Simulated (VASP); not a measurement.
# NbC7: single point with PBE

The system is NbC7.

```xyz
8
Lattice="5.5731 0.0000 0.0000 0.0000 5.5731 0.0000 0.0000 0.0000 6.5878" Properties=species:S:1:pos:R:3 pbc="T T T"
Nb    2.7865    2.7865    3.2939
C     0.6448    2.7865    3.2939
C     4.9282    2.7865    3.2939
C     2.7865    0.6448    3.2939
C     2.7865    4.9282    3.2939
C     0.0000    0.0000    3.2939
C     0.0000    0.0000    4.5965
C     0.0000    0.0000    1.9913
```

The cell was generated, and may not be a known phase.

- Program: VASP 6.6.1
- Task: single point
- Functional: PBE
- Potentials or basis: VASP PAW PBE potentials, release 64 (Nb_sv, C)
- Cutoff: 600 eV
- k mesh: 4 × 4 × 3
- Occupations: gaussian, width 0.2 eV
- Spin: no spin polarisation
- Dipole correction: no
- Further INCAR settings: ALGO = Normal; EDIFF = 1e-06; NBANDS = 30

| Quantity | Value |
| --- | --- |
| Pressure | 0.2 GPa |
| Largest force | 0.072 eV/Å |
| Band gap on the k mesh | zero (an odd number of electrons rules out a gap without spin polarisation) |

Forces in eV/Å, atoms in the order of the input:
```
Nb   0.000  0.000  0.000
C    0.072  0.000  0.000
C   -0.072  0.000  0.000
C    0.000  0.072  0.000
C    0.000 -0.072  0.000
C    0.000  0.000  0.000
C    0.000  0.000  0.046
C    0.000  0.000 -0.046
```

Stress tensor (GPa, compression positive):
```
0.03 0.00 0.00
0.00 0.03 0.00
0.00 0.00 0.43
```

Levels at points of the mesh, in eV from the Fermi level:
| k point | band 18 | band 19 | band 20 | band 21 | band 22 | band 23 |
| --- | --- | --- | --- | --- | --- | --- |
| (0.00, 0.00, 0.00) | -0.87 | -0.64 | -0.32 | -0.32 | -0.03 | -0.03 |
| (0.50, 0.00, 0.00) | -1.00 | -0.84 | -0.81 | -0.24 | 0.51 | 1.06 |
| (0.50, 0.50, 0.00) | -1.27 | -1.09 | -0.93 | 0.49 | 1.22 | 1.22 |

Wall time 2.4 min on 1 thread of Intel(R) Xeon(R) Processor (Emerald Rapids), with other jobs on the host, peak memory 0.37 GiB.

Caveat: this functional lacks dispersion, which binds layers or chains, so the pressure and a relaxed spacing across them are unreliable; an odd number of electrons without spin polarisation forces a metal; a magnetic or distorted state may lie lower.
